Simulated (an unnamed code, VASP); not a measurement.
Two plane-wave programs on Au

Contents of INCAR:

```
PREC = Accurate
ENCUT = 500
EDIFF = 1E-7
ISMEAR = 0
SIGMA = 0.1
LREAL = F
LASPH = T
NELM = 120
ALGO = Normal
ISIF = 3
LWAVE = F
LCHARG = F
GGA = PE
IBRION = 2
NSW = 90
EDIFFG = -0.04
GGA_COMPAT = F
NELMIN = 4
```

Contents of KPOINTS:

```
regular mesh
0
Gamma
  6 6 2
```

POSCAR

```
Au
1.0
    3.2130423376      0.0000000000      0.0000000000
   -1.6065211688      2.7825762878      0.0000000000
    0.0000000000      0.0000000000      8.7509689683
Au
4
Direct
    0.0000000000      0.0000000000      0.2500000000
    0.0000000000      0.0000000000      0.7500000000
    0.3333333333      0.6666666667      0.7500000000
    0.6666666667      0.3333333333      0.2500000000
```

Input for the unnamed code:

```yaml
crystal:
  lattice:
    - [3.2130423376, 0.0, 0.0]
    - [-1.6065211688, 2.7825762878, 0.0]
    - [0.0, 0.0, 8.7509689683]
  atoms:
    - { symbol: Au, position: [0.0, 0.0, 0.25] }
    - { symbol: Au, position: [0.0, 0.0, 0.75] }
    - { symbol: Au, position: [0.3333333333, 0.6666666667, 0.75] }
    - { symbol: Au, position: [0.6666666667, 0.3333333333, 0.25] }
basis:
  ecutwfc: 420
kpoints:
  mp_grid: { grid: [6, 6, 2] }
hamiltonian:
  xc: pbe
scf:
  occupations: { method: gaussian, width: 0.1 }
  lower_state_search: "off"
output:
  forces: true
  stress: true
  eigenvalues: true
relax:
  adjacent_minimum: "off"
  f_tol: 0.04
  max_steps: 70
  cell: { stress_tol: 0.4 }
```

Alike in both runs: task relaxation of cell and atoms; functional PBE; k mesh 6 × 6 × 2; occupations gaussian, width 0.1 eV; no spin polarisation.

```csv
,VASP,unnamed code
version,VASP 6.6.1,unnamed code
potentials or method,"VASP PAW PBE potentials, release 64 (Au), cutoff 500 eV","scalar-relativistic, plane waves, PAW"
valence electrons in the cell,44,76
```

The unnamed code gave:

```
gap on the k mesh at the Fermi level, each at its own relaxed structure (eV) : none
relaxed volume (Å³/atom)                                                     : 24.17
relaxed cell length with the largest relative difference (Å)                 : 4.639
```

**Question.** Estimate VASP's values.

**Answer.** gap on the k mesh at the Fermi level, each at its own relaxed structure (eV): none; relaxed volume (Å³/atom): 24.06; relaxed cell length with the largest relative difference (Å): 4.630.

A gap of «none» marks a metal or a gap that the smearing closes. VASP's potentials hold 44 valence electrons a cell and the unnamed code's 76, so a difference there can come from the potentials and not from the codes.

The k mesh is coarse, so the values compare programs but aren't converged. Neither program's run includes spin-orbit coupling. Noted on VASP's run: the volume moved by over 15 %.
